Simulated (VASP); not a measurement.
## LaCo2Cu2: single point with r2SCAN

LaCo2Cu2:

```
La Co Cu
1.0
     0.00000    3.81364    0.00000
     3.81364    0.00000    0.00000
     1.90682    1.90682   -5.38701
La Co Cu
1 2 2
Direct
  0.00000 0.00000 0.00000
  0.75000 0.25000 0.50000
  0.25000 0.75000 0.50000
  0.37500 0.37500 0.25000
  0.62500 0.62500 0.75000
```

* Program: VASP 6.6.1
* Task: single point
* Functional: r2SCAN
* Potentials or basis: VASP PAW PBE potentials, release 64 (La, Co, Cu)
* Cutoff: 520 eV
* k mesh: 9 × 9 × 9
* Occupations: fermi-dirac, width 0.1 eV
* Spin: no spin polarisation

- Pressure: 2.6 GPa
- Largest force: 0.782 eV/Å
- Band gap on the k mesh: zero (an odd number of electrons rules out a gap without spin polarisation)

Forces in eV/Å, atoms in the order of the input:
```
La   0.000  0.000  0.000
Co   0.000  0.000  0.000
Co   0.000  0.000  0.000
Cu   0.000  0.000  0.782
Cu   0.000  0.000 -0.782
```

Stress tensor (GPa, compression positive):
```
 4.26  0.00  0.00
 0.00  4.26  0.00
 0.00  0.00 -0.63
```

Levels at points of the mesh, in eV from the Fermi level:
```csv
k point,band 24,band 25,band 26,band 27,band 28,band 29
"(0.00, 0.00, 0.00)",-0.01,0.09,0.42,0.61,1.03,1.39
```

It took 14 min on 1 thread of Intel(R) Xeon(R) Platinum 8259CL CPU @ 2.50GHz (Skylake/Cascade Lake), on a shared host, peak memory 0.36 GiB.

Caveat: the PAW data sets were made with another functional, which shifts forces and pressure a little; spin-orbit coupling is left out, which moves the levels of the heavy elements; the run has no spin polarisation. Spin polarisation is off, so any magnetic state and its effect on volume and gap are missing.
